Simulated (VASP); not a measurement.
# In3GaN4 (P3m1) in VASP: further runs, part 2 of 2

VASP 6.6.1. The steps go on from the part before.

## (4) Single point, PBEsol

This run uses another cell than the first one, of 14.45 Å³/atom.

INCAR reads:

```
SYSTEM = In3GaN4
PREC     = Accurate       ! precision mode
ENCUT    = 600            ! plane-wave cutoff, eV
EDIFF    = 1E-6           ! SCF threshold, eV
ISMEAR   = 0              ! smearing method
SIGMA    = 0.15           ! smearing width, eV
LREAL    = .FALSE.        ! projectors in reciprocal space
LASPH    = .TRUE.         ! aspherical terms in the spheres
NELM     = 120            ! most SCF steps
ALGO     = Normal         ! electronic algorithm
ISIF     = 2              ! what is computed and relaxed
LWAVE    = .FALSE.        ! write WAVECAR
LCHARG   = .TRUE.         ! write CHGCAR
GGA      = PS             ! functional
LELF     = .TRUE.         ! ELF
LVHAR    = .TRUE.       
NBANDS   = 46             ! bands
GGA_COMPAT= .FALSE.
```

KPOINTS reads:

```
Automatic mesh
0
G
  15 15 4
  0 0 0
```

POSCAR reads:

```
In3GaN4
1.0
    3.4471776018      0.0000000000      0.0000000000
   -1.7235888009      2.9853433745      0.0000000000
    0.0000000000      0.0000000000     11.2359364519
In Ga N
3 1 4
Direct
    0.0000000000      0.0000000000      0.7493479481
    0.3333333333      0.6666666667      0.0086619468
    0.3333333333      0.6666666667      0.4898340215
    0.0000000000      0.0000000000      0.2468741492
    0.0000000000      0.0000000000      0.0751037456
    0.0000000000      0.0000000000      0.5578120629
    0.3333333333      0.6666666667      0.2960726378
    0.3333333333      0.6666666667      0.8170914881
```

Potentials or basis: VASP PAW PBE potentials, release 64 (In_d, Ga_d, N).

Command:

```sh
$ cat potpaw_PBE.64/In_d/POTCAR potpaw_PBE.64/Ga_d/POTCAR potpaw_PBE.64/N/POTCAR > POTCAR
$ mpirun -np 1 vasp_std > vasp.out
```

OUTCAR:

```text
SYSTEM = In3GaN4
   PREC = Accurate
   ENCUT = 600
   EDIFF = 1E-6
   ISMEAR = 0
   LREAL = .FALSE.
   LASPH = .TRUE.
   NELM = 120
   ISIF = 2
   GGA = PS

 ion  position               nearest neighbor table
   1  0.000  0.000  0.749-   8 2.13   8 2.13   8 2.13   6 2.15   2 3.53   2 3.53   2 3.53   3 3.53
                             3 3.53   3 3.53
   2  0.333  0.667  0.009-   5 2.13   5 2.13   5 2.13   8 2.15   4 3.34   4 3.34   4 3.34   1 3.53
                             1 3.53   1 3.53
   3  0.333  0.667  0.490-   6 2.13   6 2.13   6 2.13   7 2.18   4 3.38   4 3.38   4 3.38   1 3.53
                             1 3.53   1 3.53
[... 1394 lines left out ...]
  Total        0.0146161      0.0146161     -0.0314708      0.0000000     -0.0000000     -0.0000000
  in kB        0.2025234      0.2025234     -0.4360643      0.0000000     -0.0000000     -0.0000000
  external PRESSURE =      -0.0103392 kB  Pullay stress =       0.0000000 kB

 VOLUME and BASIS-vectors are now :
 -----------------------------------------------------------------------------
  energy-cutoff  :      600.00
  volume of cell :      115.63
      direct lattice vectors                 reciprocal lattice vectors
     3.447177602  0.000000000  0.000000000     0.290092393  0.167484921  0.000000000
    -1.723588801  2.985343375  0.000000000     0.000000000  0.334969843  0.000000000
     0.000000000  0.000000000 11.235936452     0.000000000  0.000000000  0.089000147

 POSITION                                       TOTAL-FORCE (eV/Angst)
 -----------------------------------------------------------------------------------
      0.00000      0.00000      8.41963         0.000000     -0.000000      0.000429
     -0.00000      1.99023      0.09733         0.000000     -0.000000     -0.002394
     -0.00000      1.99023      5.50374         0.000000     -0.000000      0.002333
      0.00000      0.00000      2.77386        -0.000000     -0.000000     -0.029446
      0.00000      0.00000      0.84386         0.000000     -0.000000      0.030215
      0.00000      0.00000      6.26754         0.000000     -0.000000     -0.000412
     -0.00000      1.99023      3.32665        -0.000000      0.000000     -0.001029
     -0.00000      1.99023      9.18079         0.000000     -0.000000      0.000304
 -----------------------------------------------------------------------------------
    total drift:                                0.000000     -0.000000     -0.000353

  FREE ENERGIE OF THE ION-ELECTRON SYSTEM (eV)
  ---------------------------------------------------
  free  energy   TOTEN  =       -47.4285789099 eV

  energy  without entropy=      -47.4280374983  energy(sigma->0) =      -47.42830820
```

stdout:

```text
POSCAR found type information on POSCAR InGaN
 POSCAR found :  3 types and       8 ions
 scaLAPACK will be used
 -----------------------------------------------------------------------------
|                                                                             |
|                                                                             |
|     You enforced a specific xc type in the INCAR file but a different       |
|     I HOPE YOU KNOW WHAT YOU ARE DOING!                                     |
|                                                                             |
 -----------------------------------------------------------------------------

 LDA part: xc-table for (Slater+PW92), standard interpolation
 POSCAR, INCAR and KPOINTS ok, starting setup
 FFT: planning ... GRIDC
 FFT: planning ... GRID_SOFT
 FFT: planning ... GRID
 WAVECAR not read
 entering main loop
```

Wall time 19 min (1 thread of Oxide Virtual Turin-like, shared host); peak memory 0.61 GiB.

What came out:

- Free energy: -47.4286 eV
- Pressure: 0.0 GPa
- Largest force: 0.030 eV/Å
- Band gap on the k mesh: zero (filled and empty bands touch)

Forces on the atoms (eV/Å):
```
In   0.000  0.000  0.000
In   0.000  0.000 -0.002
In   0.000  0.000  0.002
Ga   0.000  0.000 -0.029
N    0.000  0.000  0.030
N    0.000  0.000  0.000
N    0.000  0.000 -0.001
N    0.000  0.000  0.000
```

Levels at points of the mesh, in eV from the Fermi level:
| k point | band 34 | band 35 | band 36 | band 37 | band 38 | band 39 |
| --- | --- | --- | --- | --- | --- | --- |
| (0.00, 0.00, 0.00) | -0.37 | -0.21 | -0.15 | -0.15 | 2.13 | 2.49 |
| (0.00, 0.00, 0.50) | -0.38 | -0.22 | -0.22 | 1.15 | 1.28 | 2.53 |

Caveat: semilocal functionals underestimate gaps, and a narrow one can read as zero; the PAW data sets were made with another functional, which shifts forces and pressure a little; spin-orbit coupling is left out, which moves the levels of the heavy elements.

## (5) Overview

```tsv
cell	k mesh	smearing	gap on the mesh (eV)	pressure (GPa)	largest force (eV/Å)
a = 3.493, b = 3.493, c = 11.355 Å, angles 90.0, 90.0, 120.0°, 8 atoms, atomic positions A	6 × 6 × 2	gaussian 0.1 eV	none	-4.8	0.08
a = 3.447, b = 3.447, c = 11.236 Å, angles 90.0, 90.0, 120.0°, 8 atoms, atomic positions B	12 × 12 × 4	gaussian 0.1 eV	none	0.0	0.03
a = 3.447, b = 3.447, c = 11.236 Å, angles 90.0, 90.0, 120.0°, 8 atoms, atomic positions B	15 × 15 × 4	gaussian 0.15 eV	none	0.0	0.03
```

Alike in all rows: task single point; level PBEsol; potentials or basis VASP PAW PBE potentials, release 64 (In_d, Ga_d, N); no spin polarisation; cutoff (eV) 600.

Caveats: semilocal functionals underestimate gaps, and a narrow one can read as zero; the PAW data sets were made with another functional, which shifts forces and pressure a little; spin-orbit coupling is left out, which moves the levels of the heavy elements; the cell stands under tension (at least some runs).

Absolute energies hang on the potentials; compare differences alone.
